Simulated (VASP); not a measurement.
Set up this calculation in VASP 6.6.1, as the native input.

```
Task                   : single point
Functional             : PBE
Potentials or basis    : VASP PAW PBE potentials, release 64 (Ba_sv, Hf_pv, O)
Cutoff                 : 600 eV
k mesh                 : 6 × 6 × 6
Occupations            : gaussian, width 0.02 eV
Spin                   : no spin polarisation
Dipole correction      : no
Further INCAR settings : ALGO = Normal; EDIFF = 1e-06; NBANDS = 27
```

The structure of BaHfO3 lies in POSCAR:

```
BaHfO3
1.0
    4.2066187197      0.0000000000      0.0000000000
    0.0000000000      4.2066187197      0.0000000000
    0.0000000000      0.0000000000      4.2066187197
Ba Hf O
1 1 3
Direct
    0.0000000000      0.0000000000      0.0000000000
    0.5000000000      0.5000000000      0.5000000000
    0.5000000000      0.5000000000      0.0000000000
    0.0000000000      0.5000000000      0.5000000000
    0.5000000000      0.0000000000      0.5000000000
```

One way to write it, as run:

INCAR

```
SYSTEM = BaHfO3
PREC = Accurate ; ENCUT = 600
EDIFF = 1E-6 ; ISMEAR = 0
SIGMA = 0.02 ; LREAL = .FALSE.
LASPH = .TRUE. ; NELM = 120
ALGO = Normal ; ISIF = 2
LWAVE = .FALSE. ; LCHARG = .FALSE.
GGA = PE ; NBANDS = 27
GGA_COMPAT = .FALSE.
```

KPOINTS

```
Automatic mesh
0
G
  6 6 6
  0 0 0
```

Potentials or basis: VASP PAW PBE potentials, release 64 (Ba_sv, Hf_pv, O).

Run with:

```bash
$ cat potpaw_PBE.64/Ba_sv/POTCAR potpaw_PBE.64/Hf_pv/POTCAR potpaw_PBE.64/O/POTCAR > POTCAR
$ mpirun -np 1 vasp_std > vasp.out
```

It gave:

```json
{
 "Pressure": "-0.8 GPa",
 "Band gap on the k mesh": "3.54 eV (least direct gap 3.78 eV)"
}
```

Caveat: spin-orbit coupling is left out, which moves the levels of the heavy elements.

It took 76 s on 1 thread of Intel(R) Xeon(R) Processor (Emerald Rapids), on a shared host, peak memory 0.23 GiB.
